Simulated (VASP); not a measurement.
# ZnS (rocksalt type) (Fm-3m) in VASP: further runs, part 2 of 2

VASP 6.6.1.

### Step 5. Single point, LDA (12.25 Å³/atom)

This run uses another cell than the first one, of 12.25 Å³/atom.

INCAR

```
SYSTEM = ZnS
ALGO     = Normal         ! electronic algorithm
EDIFF    = 1E-6           ! SCF threshold, eV
ENCUT    = 500            ! plane-wave cutoff, eV
GGA      = CA             ! functional
GGA_COMPAT= .False.      
ISIF     = 2              ! what is computed and relaxed
ISMEAR   = -1             ! smearing method
LASPH    = .True.         ! aspherical terms in the spheres
LCHARG   = .False.        ! write CHGCAR
LREAL    = .False.        ! projectors in reciprocal space
LWAVE    = .False.        ! write WAVECAR
NBANDS   = 16             ! bands
NELM     = 120            ! most SCF steps
PREC     = Accurate       ! precision mode
SIGMA    = 0.08           ! smearing width, eV
```

KPOINTS

```
k-points
0
Gamma
  16 16 16
  0 0 0
```

POSCAR

```
ZnS
1.0
    0.0000000000      2.3052448240      2.3052448240
    2.3052448240      0.0000000000      2.3052448240
    2.3052448240      2.3052448240      0.0000000000
Zn S
1 1
Direct
    0.0000000000      0.0000000000      0.0000000000
    0.5000000000      0.5000000000      0.5000000000
```

Potentials or basis: VASP PAW LDA potentials, release 64 (Zn, S).

The run is started by

```console
> cat potpaw_LDA.64/Zn/POTCAR potpaw_LDA.64/S/POTCAR > POTCAR
> mpirun -np 1 vasp_std > vasp.out
```

OUTCAR:

```text
SYSTEM = ZnS
   EDIFF = 1E-6
   ENCUT = 500
   GGA = CA
   ISIF = 2
   ISMEAR = -1
   LASPH = .True.
   LREAL = .False.
   NELM = 120
   PREC = Accurate

 ion  position               nearest neighbor table
   1  0.000  0.000  0.000-   2 2.31   2 2.31   2 2.31   2 2.31   2 2.31   2 2.31
   2  0.500  0.500  0.500-   1 2.31   1 2.31   1 2.31   1 2.31   1 2.31   1 2.31

  LATTYP: Found a face centered cubic cell.
 ALAT       =     4.6104896480

  Lattice vectors:

 A1 = (   0.0000000000,   2.3052448240,   2.3052448240)
 A2 = (   2.3052448240,   0.0000000000,   2.3052448240)
 A3 = (   2.3052448240,   2.3052448240,   0.0000000000)

Analysis of symmetry for initial positions (statically):
=====================================================================
 Subroutine PRICEL returns:
 Original cell was already a primitive cell.

 Routine SETGRP: Setting up the symmetry group for a
 face centered cubic supercell.

 Subroutine GETGRP returns: Found 48 space group operations
 (whereof 48 operations were pure point group operations)
 out of a pool of 48 trial point group operations.

The static configuration has the point symmetry O_h .

Analysis of symmetry for dynamics (positions and initial velocities):
=====================================================================
 Subroutine PRICEL returns:
 Original cell was already a primitive cell.

 Routine SETGRP: Setting up the symmetry group for a
 face centered cubic supercell.

 Subroutine GETGRP returns: Found 48 space group operations
 (whereof 48 operations were pure point group operations)
 out of a pool of 48 trial point group operations.

The dynamic configuration has the point symmetry O_h .

 Subroutine INISYM returns: Found 48 space group operations
 (whereof 48 operations are pure point group operations),
 and found     1 'primitive' translations

----------------------------------------------------------------------------------------

                                     Primitive cell

  volume of cell :      24.5009

  direct lattice vectors                    reciprocal lattice vectors
     0.000000000  2.305244824  2.305244824    -0.216896702  0.216896702  0.216896702
     2.305244824  0.000000000  2.305244824     0.216896702 -0.216896702  0.216896702
     2.305244824  2.305244824  0.000000000     0.216896702  0.216896702 -0.216896702

  length of vectors
     3.260108495  3.260108495  3.260108495     0.375676108  0.375676108  0.375676108

  position of ions in fractional coordinates (direct lattice)
     0.000000000  0.000000000  0.000000000
     0.500000000  0.500000000  0.500000000

  ion indices of the primitive-cell ions
   primitive index   ion index
                 1           1
                 2           2

----------------------------------------------------------------------------------------

 KPOINTS: k-points

Automatic generation of k-mesh.
 Grid dimensions read from file:
 generate k-points for:   16   16   16

 Generating k-lattice:

  Cartesian coordinates                     Fractional coordinates (reciprocal lattice)
    -0.013556044  0.013556044  0.013556044     0.062500000  0.000000000  0.000000000
     0.013556044 -0.013556044  0.013556044     0.000000000  0.062500000  0.000000000
     0.013556044  0.013556044 -0.013556044     0.000000000  0.000000000  0.062500000

  Length of vectors
     0.023479757  0.023479757  0.023479757

  Shift w.r.t. Gamma in fractional coordinates (k-lattice)
     0.000000000  0.000000000  0.000000000

 Subroutine IBZKPT returns following result:
 ===========================================

 Found    145 irreducible k-points:

 Following reciprocal coordinates:
            Coordinates               Weight
  0.000000  0.000000  0.000000      1.000000
  0.062500  0.000000  0.000000      8.000000
  0.125000  0.000000  0.000000      8.000000
  0.187500  0.000000  0.000000      8.000000
  0.250000  0.000000  0.000000      8.000000
  0.312500  0.000000  0.000000      8.000000
[... 16 lines left out ...]
 -0.125000  0.062500  0.000000     24.000000
 -0.062500  0.062500  0.000000     12.000000
 [... further k-points ...]
   k-points           NKPTS =    145   k-points in BZ     NKDIM =    145   number of bands    NBANDS=     16
   number of dos      NEDOS =    301   number of ions     NIONS =      2
   total plane-waves  NPLWV =  13824
   dimension x,y,z NGX =    24 NGY =   24 NGZ =   24
   dimension x,y,z NGXF=    48 NGYF=   48 NGZF=   48
   ions per type =               1   1
   NGX,Y,Z   is equivalent  to a cutoff of  12.24, 12.24, 12.24 a.u.
   NGXF,Y,Z  is equivalent  to a cutoff of  24.48, 24.48, 24.48 a.u.
 SYSTEM =  ZnS
   PREC   = accura    normal or accurate (medium, high low for compatibility)
   ISTART =      0    job   : 0-new  1-cont  2-samecut
   ICHARG =      2    charge: 1-file 2-atom 10-const
   ISPIN  =      1    spin polarized calculation?
   LNONCOLLINEAR =      F non collinear calculations
   LSORBIT =      F    spin-orbit coupling
   LASPH  =      T    aspherical Exc in radial PAW
   ENCUT  =  500.0 eV  36.75 Ry    6.06 a.u.   5.94  5.94  5.94*2*pi/ulx,y,z
   NELM   =    120;   NELMIN=  2; NELMDL= -5     # of ELM steps
   EDIFF  = 0.1E-05   stopping-criterion for ELM
   LREAL  =      F    real-space projection
   EDIFFG = 0.1E-04   stopping-criterion for IOM
   NSW    =      0    number of steps for IOM
   IBRION =     -1    ionic relax: 0-MD 1-quasi-New 2-CG
   NFREE  =      0    steps in history (QN), initial steepest desc. (CG)
   ISIF   =      2    stress and relaxation
   ISYM   =      2    0-nonsym 1-usesym 2-fastsym
   POTIM  = 0.5000    time-step for ionic-motion
   TEBEG  =    0.0;   TEEND  =   0.0 temperature during run
   PSTRESS=    0.0 pullay stress
   NELECT =      18.0000    total number of electrons
   NUPDOWN=      -1.0000    fix difference up-down
   EMIN   =  10.00;   EMAX   =-10.00  energy-range for DOS
   EFERMI =   0.00;   METHOD = LEGACY
   ISMEAR =    -1;   SIGMA  =   0.08  broadening in eV -4-tet -1-fermi 0-gaus
   EFERMI_NEDOS =   21; number of points for ismear=-14 and -15
   IALGO  =     38    algorithm
   IMIX   =      4    mixing-type and parameters
     AMIX     =   0.40;   BMIX     =  1.00
     AMIX_MAG =   1.60;   BMIX_MAG =  1.00
  volume/ion in A,a.u.               =      12.25        82.67
  Fermi-wavevector in a.u.,A,eV,Ry     =   1.477198  2.791499 29.689449  2.182113
  Thomas-Fermi vector in A             =   2.591631
   LORBIT       =      0    0 simple, 1 ext, 2 COOP (PROOUT), +10 PAW based schemes
   GGA     = CA    functional components
   LHFCALC =     F    Hartree Fock is set to
   AEXX    =    0.0000 exact exchange contribution
   IVDW    =     0    specifies the selected vdW correction
   LEPSILON=     F    determine dielectric tensor
   LRPA    =     F    only Hartree local field effects (RPA)
 non-spin polarized calculation
  energy-cutoff  :      500.00
  volume of cell :       24.50
 maximum number of plane-waves:       636
   NGX = 11   NGY = 11   NGZ = 11

 number of electron      18.0000009 magnetization

 Free energy of the ion-electron system (eV)
  ---------------------------------------------------
  ext. energy  EPLUGINS =         0.00000000
  ---------------------------------------------------
  free energy    TOTEN  =        -7.02124076 eV

  energy without entropy =       -7.01449392  energy(sigma->0) =       -7.01786734

 E-fermi :   7.5425     XC(G=0): -12.6495

 val. band max:        7.5412695772   @ k =  -0.4375   0.5000   0.0625
 cond. band min:       7.5914149420   @ k =   0.4375   0.3750   0.0000
 fundamental gap:      0.0501453648
 Fermi energy:         7.5424678887

 k-point     1 :       0.0000    0.0000    0.0000
  band No.  band energies     occupation
      1      -9.2444      2.00000
      2      -0.1044      2.00000
      3      -0.1044      2.00000
      4      -0.0879      2.00000
      5      -0.0879      2.00000
      6      -0.0879      2.00000
[... 8 lines left out ...]
     15      20.2126      0.00000
     16      20.2126      0.00000
[... 419 lines left out ...]
 k-point    24 :      -0.0625    0.0625    0.0000
  band No.  band energies     occupation
      1      -9.0637      2.00000
      2      -0.1904      2.00000
      3      -0.1582      2.00000
      4      -0.1239      2.00000
      5      -0.0661      2.00000
      6      -0.0482      2.00000
[... 8 lines left out ...]
     15      18.9864      0.00000
     16      20.7222      0.00000

 [... further k-points ...]

------------------------ aborting loop because EDIFF is reached ----------------------------------------

  FORCE on cell =-STRESS in cart. coord.  units (eV):
  Direction    XX          YY          ZZ          XY          YZ          ZX
  --------------------------------------------------------------------------------------
  -------------------------------------------------------------------------------------
  Total        6.1836324      6.1836324      6.1836324     -0.0000000      0.0000000      0.0000000
  in kB      404.3645559    404.3645559    404.3645559     -0.0000000      0.0000000      0.0000000
  external PRESSURE =     404.3645559 kB  Pullay stress =       0.0000000 kB

 VOLUME and BASIS-vectors are now :
 -----------------------------------------------------------------------------
  energy-cutoff  :      500.00
  volume of cell :       24.50
      direct lattice vectors                 reciprocal lattice vectors
     0.000000000  2.305244824  2.305244824    -0.216896702  0.216896702  0.216896702
     2.305244824  0.000000000  2.305244824     0.216896702 -0.216896702  0.216896702
     2.305244824  2.305244824  0.000000000     0.216896702  0.216896702 -0.216896702

 POSITION                                       TOTAL-FORCE (eV/Angst)
 -----------------------------------------------------------------------------------
      0.00000      0.00000      0.00000         0.000000     -0.000000      0.000000
      2.30524      2.30524      2.30524        -0.000000      0.000000     -0.000000
 -----------------------------------------------------------------------------------
    total drift:                                0.000000     -0.000000     -0.000000

  FREE ENERGIE OF THE ION-ELECTRON SYSTEM (eV)
  ---------------------------------------------------
  free  energy   TOTEN  =        -7.0212407600 eV

  energy  without entropy=       -7.0144939160  energy(sigma->0) =       -7.01786734
```

It took 58 s on 1 thread of Intel Xeon 8259CL, shared host; peak memory 0.17 GiB.

Results:

```yaml
Free_energy: -7.0212 eV
Pressure: 40.4 GPa
Band_gap_on_the_k_mesh: zero (bands 9 and 10 overlap by 0.63 eV)
```

Caveat: the cell stands under pressure; semilocal functionals underestimate gaps, and a narrow one can read as zero.

### Step 6. Single point, LDA (13.48 Å³/atom)

This run uses another cell than the first one, of 13.48 Å³/atom.

INCAR

```
ALGO = Normal
EDIFF = 1E-6
ENCUT = 500
GGA_COMPAT = F
ISIF = 2
ISMEAR = -1
LASPH = T
LCHARG = F
LREAL = F
LWAVE = F
NBANDS = 16
NELM = 120
PREC = Accurate
SIGMA = 0.08
```

KPOINTS

```
k-points
0
Gamma
  16 16 16
```

POSCAR

```
ZnS
1.0
    0.0000000000      2.3796583930      2.3796583930
    2.3796583930      0.0000000000      2.3796583930
    2.3796583930      2.3796583930      0.0000000000
Zn S
1 1
Direct
    0.0000000000      0.0000000000      0.0000000000
    0.5000000000      0.5000000000      0.5000000000
```

Potentials or basis: VASP PAW LDA potentials, release 64 (Zn, S).

The run is started by

```console
> cat potpaw_LDA.64/Zn/POTCAR potpaw_LDA.64/S/POTCAR > POTCAR
> mpirun -np 1 vasp_std > vasp.out
```

Run time: 1.8 min. Hardware: 1 thread of Intel Xeon 8259CL, shared host; peak memory 0.18 GiB.

The run converged. Its results:

- Free energy: -7.4639 eV
- Pressure: 18.9 GPa
- Band gap on the k mesh: zero (bands 9 and 10 overlap by 0.58 eV)

Levels at points of the mesh, in eV from the Fermi level:
| k point | band 6 | band 7 | band 8 | band 9 | band 10 | band 11 | band 12 | band 13 |
| --- | --- | --- | --- | --- | --- | --- | --- | --- |
| (0.00, 0.00, 0.00) | -7.17 | -0.97 | -0.97 | -0.97 | 3.23 | 8.81 | 8.81 | 8.81 |
| (0.50, 0.00, 0.00) | -6.89 | -6.17 | -0.14 | -0.14 | 3.61 | 5.07 | 5.07 | 9.06 |
| (0.50, 0.50, 0.00) | -6.80 | -6.07 | -3.53 | -3.53 | -0.61 | 4.69 | 13.53 | 13.94 |

Caveat: the cell stands under pressure; semilocal functionals underestimate gaps, and a narrow one can read as zero.

### Step 7. Overview

```tsv
cell	gap on the mesh (eV)	pressure (GPa)
a = 2.877 Å, angles 60.0°, 2 atoms	none	246.1
a = 3.148 Å, angles 60.0°, 2 atoms	none	74.9
a = 3.260 Å, angles 60.0°, 2 atoms	none	40.4
a = 3.365 Å, angles 60.0°, 2 atoms	none	18.9
```

Alike in all rows: task single point; level LDA; potentials or basis VASP PAW LDA potentials, release 64 (Zn, S); no spin polarisation; k mesh 16 × 16 × 16; cutoff (eV) 500; smearing fermi-dirac 0.08 eV.

Caveats: the cell stands under pressure; semilocal functionals underestimate gaps, and a narrow one can read as zero.

Absolute energies hang on the potentials; compare differences alone.

The gap in the log of VASP goes by the Fermi energy; the results here count the filled bands.